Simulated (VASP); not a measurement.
A run of VASP 6.6.1 is set up as follows.

Contents of INCAR:

```
ALGO     = Normal         # electronic algorithm
EDIFF    = 1E-6           # SCF threshold, eV
ENCUT    = 600            # plane-wave cutoff, eV
GGA      = CA             # functional
GGA_COMPAT= F            
ISIF     = 2              # what is computed and relaxed
ISMEAR   = 0              # smearing method
LASPH    = T              # aspherical terms in the spheres
LCHARG   = F              # write CHGCAR
LREAL    = F              # projectors in reciprocal space
LWAVE    = F              # write WAVECAR
NBANDS   = 16             # bands
NELM     = 120            # most SCF steps
PREC     = Accurate       # precision mode
SIGMA    = 0.1            # smearing width, eV
```

Contents of KPOINTS:

```
k-points
0
Gamma
  6 4 4
```

POSCAR

```
MgS
1.0
    3.8422120376      0.0000000000      0.0000000000
    0.0000000000      5.4337083634      0.0000000000
    0.0000000000      0.0000000000      4.0484959163
Mg S
2 2
Direct
    0.0000000000      0.0000000000      0.0000000000
    0.5000000000      0.5000000000      0.4999970000
    0.5000000000      0.2500000000      0.0000000000
    0.0000000000      0.7500000000      0.4999970000
```

Potentials or basis: VASP PAW LDA potentials, release 64 (Mg, S).

Command:

```console
$ cat potpaw_LDA.64/Mg/POTCAR potpaw_LDA.64/S/POTCAR > POTCAR
$ mpirun -np 1 vasp_std > vasp.out
```

Problem. Predict the pressure.

Solution. 2.2 GPa.

Problem. Predict the band gap on the k mesh.

Solution. 3.45 eV.

Problem. What does it give for the largest force?

Solution. 0.420 eV/Å.

Stress tensor (GPa, compression positive):
```
 5.33  0.00  0.00
 0.00  2.36  0.00
 0.00  0.00 -1.19
```

Caveat: the stress differs along the axes, from -1 to 5 GPa. A k mesh can miss the band edges.

Timing: the LDA single point behind this (4 atoms in its input) took 27 s (wall time) on one MPI rank of Intel Xeon (Emerald Rapids). The host was shared with other jobs.
